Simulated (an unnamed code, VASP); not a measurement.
## ZnS: VASP beside the unnamed code

```
Zn S
1.0
     3.72023    0.00000    0.00000
    -1.86012    3.22182    0.00000
     0.00000    0.00000   19.22952
Zn S
6 6
Direct
  0.00000 0.00000 0.00003
  0.00000 0.00000 0.50003
  0.33333 0.66667 0.17181
  0.66667 0.33333 0.67181
  0.66667 0.33333 0.33328
  0.33333 0.66667 0.83328
  0.00000 0.00000 0.12511
  0.00000 0.00000 0.62511
  0.33333 0.66667 0.29164
  0.66667 0.33333 0.79164
  0.66667 0.33333 0.45813
  0.33333 0.66667 0.95813
```

Alike in both runs: task single point; functional PBEsol; k mesh 9 × 9 × 2; occupations gaussian, width 0.05 eV; no spin polarisation.

|  | VASP | unnamed code |
| --- | --- | --- |
| version | VASP 6.6.1 | unnamed code |
| potentials or method | VASP PAW PBE potentials, release 64 (Zn, S) | scalar-relativistic, plane waves, PAW |
| plane-wave cutoff (eV) | 520 | 520 |
| valence electrons in the cell | 108 | 108 |

|  | VASP | unnamed code | unnamed code less VASP |
| --- | --- | --- | --- |
| gap on the k mesh at the Fermi level (eV) | 1.90 | 1.90 | -0.004 |
| least direct gap on the mesh (eV) | 1.90 | 1.90 | -0.004 |
| pressure (GPa) | 0.3 | 0.2 | -0.18 |
| traceless stress, the component that is largest in VASP (GPa) | -4.07 | -4.05 | +0.013 |
| rms of the force components (eV/Å) | 0.200 | 0.198 | -0.0024 |

VASP's potentials were made for PBE, not for PBEsol. Atom by atom the forces differ by 0.003 eV/Å (rms over components). With one functional, cell and mesh, what is left measures potentials, basis and numerics.

Cost of the runs:

- unnamed code: 14 s of wall time on 4 threads of an Arm Neoverse V1, started by `dft run input.yaml --threads 4 --pin off --max-ram 8192MiB --backend cpu --events-out ev --progress --plain --runs-dir out`.

Each run was timed once on a shared host, so it is rough. A run may also have computed things that aren't shown. The unnamed code was a development build. These times show the scale of the cost.
